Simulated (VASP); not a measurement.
GeRh: single point with r2SCAN

GeRh:

```xyz
2
Lattice="2.9672 0.0443 0.0184 0.0443 2.8576 0.0157 0.0184 0.0157 2.9135" Properties=species:S:1:pos:R:3 pbc="T T T"
Rh    2.8735    2.8591    0.0429
Ge    1.6618    1.4953    1.3904
```

```yaml
Program: VASP 6.6.1
Task: single point
Functional: r2SCAN
Potentials_or_basis: VASP PAW PBE potentials, release 64 (Rh_pv, Ge_d)
Cutoff: 450 eV
k_mesh: 6 × 6 × 6, shifted
Occupations: fermi-dirac, width 0.1 eV
Spin: no spin polarisation
```

```yaml
Pressure: 50.5 GPa
Largest_force: 2.854 eV/Å
Band_gap_on_the_k_mesh: zero (an odd number of electrons rules out a gap without spin polarisation)
```

Forces on the atoms (eV/Å):
```
Rh   2.491  0.497 -1.300
Ge  -2.491 -0.497  1.300
```

Stress tensor (GPa, compression positive):
```
43.54  3.07 -9.27
 3.07 53.34 -3.27
-9.27 -3.27 54.50
```

Levels at points of the mesh, in eV from the Fermi level:
```
           k point  band 11  band 12  band 13  band 14  band 15  band 16  band 17  band 18  band 19  band 20
(0.08, 0.08, 0.08)    -5.87    -2.88    -2.66    -2.52     2.30     3.03     3.61    10.74    11.93    12.69
```

Run time: 94 s on 1 thread of Intel Xeon 8481C, with other jobs on the host, peak memory 0.17 GiB.

Caveat: the k points lie up to 0.37 Å⁻¹ apart, too coarse for converged energies and pressures of a metal; the PAW data sets were made with another functional, which shifts forces and pressure a little; an odd number of electrons without spin polarisation forces a metal; a magnetic or distorted state may lie lower.
